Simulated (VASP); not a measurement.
Wanted: the native input for a VASP 6.6.1 run.

```
Task                               : single point
Functional                         : HSE06
Potentials or basis                : VASP PAW PBE potentials, release 64 (Hf_pv)
Cutoff                             : 520 eV
k mesh                             : 8 × 8 × 4
Occupations                        : gaussian, width 0.05 eV
Spin                               : no spin polarisation
Dipole correction                  : no
Grid for exact exchange (PRECFOCK) : Normal
Further INCAR settings             : ALGO = Normal; EDIFF = 1e-06; NBANDS = 17
Share of exact exchange            : 0.25
Screening parameter                : 0.2079 1/Å
```

Crystal: Hf.

```
Hf
1.0
     3.21195    0.00000    0.00000
    -1.60598    2.78163    0.00000
     0.00000    0.00000    5.05936
Hf
2
Direct
  0.33333 0.66667 0.75000
  0.66667 0.33333 0.25000
```

One way to write it, as run:

POSCAR

```
Hf
1.0
    3.2119539252      0.0000000000      0.0000000000
   -1.6059769626      2.7816336950      0.0000000000
    0.0000000000      0.0000000000      5.0593617615
Hf
2
Direct
    0.3333333333      0.6666666667      0.7500000000
    0.6666666667      0.3333333333      0.2500000000
```

INCAR.step1

```
SYSTEM = Hf
  PREC = Accurate
  ENCUT = 520
  EDIFF = 1E-5
  ISMEAR = 0
  SIGMA = 0.05
  LREAL = .FALSE.
  LASPH = .TRUE.
  NELM = 80
  ALGO = Normal
  ISIF = 2
  LWAVE = .TRUE.
  LCHARG = .FALSE.
  GGA = PE
  NBANDS = 17
  KPAR = 2
```

INCAR.step2

```
SYSTEM = Hf
  PREC = Accurate
  ENCUT = 520
  EDIFF = 1E-6
  ISMEAR = 0
  SIGMA = 0.05
  LREAL = .FALSE.
  LASPH = .TRUE.
  NELM = 80
  ALGO = Normal
  ISIF = 2
  LWAVE = .FALSE.
  LCHARG = .FALSE.
  GGA = PE
  LHFCALC = .TRUE.
  HFSCREEN = 0.2079
  PRECFOCK = Normal
  ISTART = 1
  NBANDS = 17
  KPAR = 2
```

KPOINTS

```
regular mesh
0
G
  8 8 4
  0 0 0
```

Potentials or basis: VASP PAW PBE potentials, release 64 (Hf_pv).

The run is started by

```sh
$ cat potpaw_PBE.64/Hf_pv/POTCAR > POTCAR
$ cp INCAR.step1 INCAR
$ mpirun -np 2 vasp_std > vasp.out
$ cp INCAR.step2 INCAR
$ mpirun -np 2 vasp_std > vasp.out
```

It gave:

```json
{
 "Pressure": "-1.8 GPa",
 "Band gap on the k mesh": "zero (bands 10 and 11 overlap by 2.17 eV)"
}
```

Caveat: the PAW data sets were made with another functional, which shifts forces and pressure a little; spin-orbit coupling is left out, which moves the levels of the heavy elements.

Wall time 56 min on 2 MPI ranks on Intel(R) Xeon(R) Platinum 8259CL CPU @ 2.50GHz (Skylake/Cascade Lake) (shared host), peak memory 0.29 GiB a rank.
